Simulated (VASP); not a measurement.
Write the native input for VASP 6.6.1 that does the following.

```yaml
Task: relaxation of cell and atoms
Functional: PBE
Potentials_or_basis: VASP PAW PBE potentials, release 64 (Mg, S, O)
Cutoff: 600 eV
k_mesh: 12 × 12 × 10
Occupations: gaussian, width 0.1 eV
Spin: no spin polarisation
Dipole_correction: no
Further_INCAR_settings: ALGO = Normal; EDIFF = 1e-06; IBRION = 2; EDIFFG = -0.01; NSW = 100; ISIF = 3
```

The structure of Mg2SO lies in POSCAR:

```
Mg2SO
1.0
    4.4893335565      0.0000000000      0.0000000000
   -2.2446667782      3.8878769060      0.0000000000
    0.0000000000      0.0000000000      4.3365082785
Mg S O
2 1 1
Direct
    0.3333333333      0.6666666667      0.0000000000
    0.6666666667      0.3333333333      0.0000000000
    0.0000000000      0.0000000000      0.5000000000
    0.0000000000      0.0000000000      0.0000000000
```

The cell was generated, and may not be a known phase.

These files were run (other wordings do the same):

INCAR

```
SYSTEM = Mg2SO
PREC = Accurate ; ENCUT = 600
EDIFF = 1E-6 ; ISMEAR = 0
SIGMA = 0.1 ; LREAL = .False.
LASPH = .True. ; NELM = 80
ALGO = Normal ; ISIF = 3
LWAVE = .False. ; LCHARG = .False.
GGA = PE ; IBRION = 2
NSW = 100 ; EDIFFG = -0.01
```

KPOINTS

```
regular mesh
0
Gamma
  12 12 10
  0 0 0
```

Potentials or basis: VASP PAW PBE potentials, release 64 (Mg, S, O).

Command:

```console
$ cat potpaw_PBE.64/Mg/POTCAR potpaw_PBE.64/S/POTCAR potpaw_PBE.64/O/POTCAR > POTCAR
$ mpirun -np 1 vasp_std > vasp.out
```

It gave:

```
Relaxed volume                        : 18.91 Å³/atom
Relaxed cell                          : a = 4.475 Å, b = 4.475 Å, c = 4.362 Å, α = 90.00°, β = 90.00°, γ = 120.00°
Space group after relaxing (to 0.1 Å) : P6/mmm (No. 191)
Energy gained by relaxing             : 0.2 meV/atom
Ionic steps                           : 4
Pressure after relaxing               : 0.0 GPa
Band gap on the k mesh                : zero (bands 8 and 9 overlap by 0.96 eV)
```

It took 3.9 min on 1 thread of Intel(R) Xeon(R) Platinum 8375C CPU @ 2.90GHz (Ice Lake), with other jobs on the host, peak memory 0.32 GiB.
